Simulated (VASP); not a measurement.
# MnCu5 (P4/mmm) in VASP: single point with PBE

Aim: the single point of MnCu5 with PBE.

Program: VASP 6.6.1. These are calculated values, not measurements. Logs are shortened: lines on timing, memory, paths and dates and some standing lists are left out, and cuts for length are marked.

### 1 The cell of the first run

The structure is tetragonal, space group P4/mmm (No. 123). Conventional cell: a = 2.639 Å, b = 2.639 Å, c = 10.619 Å, α = 90.00°, β = 90.00°, γ = 90.00°. Within 3.4 Å of Mn (site symmetry 4/mmm) lie 8 Cu at 2.61 Å and 4 Mn at 2.64 Å. Cu (site symmetry 4/mmm) has 14 Cu at 2.55 to 3.48 Å within 3.5 Å. Within 3.8 Å of Cu (site symmetry 4mm) lie 17 Cu at 2.55 to 3.73 Å and 1 Mn at 3.58 Å. Cu (site symmetry 4mm) has 9 Cu at 2.56 to 3.48 Å and 4 Mn at 2.61 Å within 3.5 Å.

### 2 Single point, PBE, collinear spin, ferromagnetic start

The input, INCAR:

```
PREC = Accurate
ENCUT = 600
EDIFF = 1E-6
ISMEAR = 0
SIGMA = 0.1
LREAL = F
LASPH = T
NELM = 200
ALGO = Normal
ISIF = 2
LWAVE = F
LCHARG = T
ISPIN = 2
MAGMOM = 3.5 0 0 0 0 0
LORBIT = 11
LMAXMIX = 4
GGA = PE
LVHAR = T
NBANDS = 47
GGA_COMPAT = F
KPAR = 4
```

The input, KPOINTS:

```
regular mesh
0
Gamma
  14 14 4
```

The input, POSCAR:

```
MnCu5
1.0
    2.6391252203      0.0000000000      0.0000000000
    0.0000000000      2.6391252203      0.0000000000
    0.0000000000      0.0000000000     10.6192340077
Mn Cu
1 5
Direct
    0.5000000000      0.5000000000      0.5000000000
    0.0000000000      0.0000000000      0.0000000000
    0.5000000000      0.5000000000      0.1633244562
    0.0000000000      0.0000000000      0.3281166398
    0.0000000000      0.0000000000      0.6718833602
    0.5000000000      0.5000000000      0.8366755438
```

Potentials or basis: VASP PAW PBE potentials, release 64 (Mn_pv, Cu).

On the command line:

```console
$ cat potpaw_PBE.64/Mn_pv/POTCAR potpaw_PBE.64/Cu/POTCAR > POTCAR
$ mpirun -np 4 vasp_std > vasp.out
```

OUTCAR:

```text
PREC = Accurate
   ENCUT = 600
   EDIFF = 1E-6
   ISMEAR = 0
   LREAL = F
   LASPH = T
   NELM = 200
   ISIF = 2
   ISPIN = 2
   LORBIT = 11
   GGA = PE

 ion  position               nearest neighbor table
   1  0.500  0.500  0.500-   4 2.61   5 2.61   4 2.61   5 2.61   4 2.61   5 2.61   4 2.61   5 2.61

   2  0.000  0.000  0.000-   3 2.55   6 2.55   3 2.55   6 2.55   3 2.55   6 2.55   3 2.55   6 2.55

   3  0.500  0.500  0.163-   2 2.55   2 2.55   2 2.55   2 2.55   4 2.56   4 2.56   4 2.56   4 2.56

   4  0.000  0.000  0.328-   3 2.56   3 2.56   3 2.56   3 2.56   1 2.61   1 2.61   1 2.61   1 2.61

   5  0.000  0.000  0.672-   6 2.56   6 2.56   6 2.56   6 2.56   1 2.61   1 2.61   1 2.61   1 2.61

   6  0.500  0.500  0.837-   2 2.55   2 2.55   2 2.55   2 2.55   5 2.56   5 2.56   5 2.56   5 2.56

  LATTYP: Found a simple tetragonal cell.
 ALAT       =     2.6391252203
 C/A-ratio  =     4.0237704244

  Lattice vectors:

 A1 = (   2.6391252203,   0.0000000000,   0.0000000000)
 A2 = (   0.0000000000,   2.6391252203,   0.0000000000)
 A3 = (   0.0000000000,   0.0000000000,  10.6192340077)

Analysis of symmetry for initial positions (statically):
=====================================================================
 Subroutine PRICEL returns:
 Original cell was already a primitive cell.

 Routine SETGRP: Setting up the symmetry group for a
 simple tetragonal supercell.

 Subroutine GETGRP returns: Found 16 space group operations
 (whereof 16 operations were pure point group operations)
 out of a pool of 16 trial point group operations.

The static configuration has the point symmetry D_4h.

Analysis of symmetry for dynamics (positions and initial velocities):
=====================================================================
 Subroutine PRICEL returns:
 Original cell was already a primitive cell.

 Routine SETGRP: Setting up the symmetry group for a
 simple tetragonal supercell.

 Subroutine GETGRP returns: Found 16 space group operations
 (whereof 16 operations were pure point group operations)
 out of a pool of 16 trial point group operations.

The dynamic configuration has the point symmetry D_4h.

Analysis of structural, dynamic, and magnetic symmetry:
=====================================================================
 Subroutine PRICEL returns:
 Original cell was already a primitive cell.

 Routine SETGRP: Setting up the symmetry group for a
 simple tetragonal supercell.

 Subroutine GETGRP returns: Found 16 space group operations
 (whereof 16 operations were pure point group operations)
[... 147 lines left out ...]
   NGX = 11   NGY = 11   NGZ = 43

 number of electron      68.0000047 magnetization       3.6258830

 Free energy of the ion-electron system (eV)
  ---------------------------------------------------
  ext. energy  EPLUGINS =         0.00000000
  ---------------------------------------------------
  free energy    TOTEN  =       -27.17532921 eV

  energy without entropy =      -27.15924674  energy(sigma->0) =      -27.16728798

 E-fermi :   7.4972     XC(G=0): -12.5870

 val. band max:        7.4968902298   @ k =   0.1429   0.1429   0.0000
 cond. band min:       7.4976955594   @ k =   0.2857   0.2143   0.0000
 fundamental gap:      0.0008053296
 Fermi energy:         7.4972030981

 spin component 1

 k-point     1 :       0.0000    0.0000    0.0000
  band No.  band energies     occupation
      1     -42.0164      1.00000
      2     -41.7933      1.00000
      3     -41.7933      1.00000
      4      -1.5635      1.00000
      5      -0.2707      1.00000
      6      -0.0501      1.00000
[... 1165 lines left out ...]
     45      17.0611      0.00000
     46      17.6157      0.00000

 [... further k-points ...]

 spin component 2

 k-point     1 :       0.0000    0.0000    0.0000
  band No.  band energies     occupation
      1     -38.3779      1.00000
      2     -38.2244      1.00000
      3     -38.2244      1.00000
      4      -1.5011      1.00000
      5      -0.2676      1.00000
      6       0.1942      1.00000
[... 1165 lines left out ...]
     45      17.1744      0.00000
     46      17.9640      0.00000

 [... further k-points ...]

 [bands above 46 left out]

------------------------ aborting loop because EDIFF is reached ----------------------------------------

  FORCE on cell =-STRESS in cart. coord.  units (eV):
  Direction    XX          YY          ZZ          XY          YZ          ZX
  --------------------------------------------------------------------------------------
  -------------------------------------------------------------------------------------
  Total        0.2620825      0.2620825      0.2913569      0.0000000      0.0000000      0.0000000
  in kB        5.6772169      5.6772169      6.3113556      0.0000000      0.0000000      0.0000000
  external PRESSURE =       5.8885965 kB  Pullay stress =       0.0000000 kB

 VOLUME and BASIS-vectors are now :
 -----------------------------------------------------------------------------
  energy-cutoff  :      600.00
  volume of cell :       73.96
      direct lattice vectors                 reciprocal lattice vectors
     2.639125220  0.000000000  0.000000000     0.378913434  0.000000000  0.000000000
     0.000000000  2.639125220  0.000000000     0.000000000  0.378913434  0.000000000
     0.000000000  0.000000000 10.619234008     0.000000000  0.000000000  0.094168751

 POSITION                                       TOTAL-FORCE (eV/Angst)
 -----------------------------------------------------------------------------------
      1.31956      1.31956      5.30962        -0.000000     -0.000000      0.000000
      0.00000      0.00000      0.00000        -0.000000     -0.000000      0.000000
      1.31956      1.31956      1.73438         0.000000      0.000000      0.000930
      0.00000      0.00000      3.48435        -0.000000     -0.000000     -0.003290
      0.00000      0.00000      7.13489        -0.000000     -0.000000      0.003290
      1.31956      1.31956      8.88485         0.000000      0.000000     -0.000930
 -----------------------------------------------------------------------------------
    total drift:                                0.000000     -0.000000      0.000000

  FREE ENERGIE OF THE ION-ELECTRON SYSTEM (eV)
  ---------------------------------------------------
  free  energy   TOTEN  =       -27.1753292147 eV

  energy  without entropy=      -27.1592467386  energy(sigma->0) =      -27.16728798

 total charge

# of ion       s       p       d       tot
------------------------------------------
    1        0.330   6.259   5.014  11.603
    2        0.439   0.366   9.173   9.978
    3        0.441   0.364   9.171   9.976
    4        0.470   0.389   9.143  10.002
    5        0.470   0.389   9.143  10.002
    6        0.441   0.364   9.171   9.976
--------------------------------------------------
tot          2.592   8.130  50.815  61.537

 magnetization (x)

# of ion       s       p       d       tot
------------------------------------------
    1        0.020   0.026   3.347   3.392
    2        0.002  -0.000   0.003   0.005
    3       -0.004   0.000   0.002  -0.002
    4       -0.023  -0.013   0.104   0.068
    5       -0.023  -0.013   0.104   0.068
    6       -0.004   0.000   0.002  -0.002
--------------------------------------------------
tot         -0.031  -0.000   3.561   3.530
```

OSZICAR:

```text
N       E                     dE             d eps       ncg     rms          rms(c)
DAV:   1     0.674880872374E+03    0.67488E+03   -0.33209E+04 21453   0.274E+03
DAV:   2     0.563284670237E+02   -0.61855E+03   -0.59195E+03 20304   0.509E+02
[... 13 lines left out ...]
DAV:  16    -0.271753248923E+02   -0.24647E-03   -0.92340E-04 32688   0.928E-01    0.979E-02
DAV:  17    -0.271753262031E+02   -0.13108E-05   -0.28317E-04 31059   0.227E-01    0.445E-02
DAV:  18    -0.271753256423E+02    0.56081E-06   -0.63218E-05 30835   0.109E-01    0.171E-02
DAV:  19    -0.271753265194E+02   -0.87705E-06   -0.11196E-05 24082   0.369E-02    0.907E-03
DAV:  20    -0.271753285091E+02   -0.19898E-05   -0.23518E-06 13663   0.188E-02    0.324E-03
DAV:  21    -0.271753292147E+02   -0.70561E-06   -0.48612E-07 12953   0.816E-03
   1 F= -.27175329E+02 E0= -.27167288E+02  d E =-.160825E-01  mag=     3.6257
```

stdout:

```text
POSCAR found type information on POSCAR MnCu
 POSCAR found :  2 types and       6 ions
 scaLAPACK will be used
 LDA part: xc-table for (Slater+PW92), standard interpolation
 POSCAR, INCAR and KPOINTS ok, starting setup
 FFT: planning ... GRIDC
 FFT: planning ... GRID_SOFT
 FFT: planning ... GRID
 WAVECAR not read
 entering main loop
```

It took 13 min on 4 MPI ranks of Oxide Virtual Turin-like, shared host; peak memory 0.7 GiB.

Results:

```yaml
Free_energy: -27.1753 eV
Pressure: 0.6 GPa
Largest_force: 0.003 eV/Å
Net_moment: 3.63 μB per cell
Site_moments: Mn +3.39; Cu +0.01, -0.00, +0.07 (each value once) μB
Valence_electrons_inside_the_program's_atomic_spheres: Mn 11.60; Cu 9.98, 10.00 (each value once)
```

Forces on the atoms (eV/Å):
```
Mn   0.000  0.000  0.000
Cu   0.000  0.000  0.000
Cu   0.000  0.000  0.001
Cu   0.000  0.000 -0.003
Cu   0.000  0.000  0.003
Cu   0.000  0.000 -0.001
```
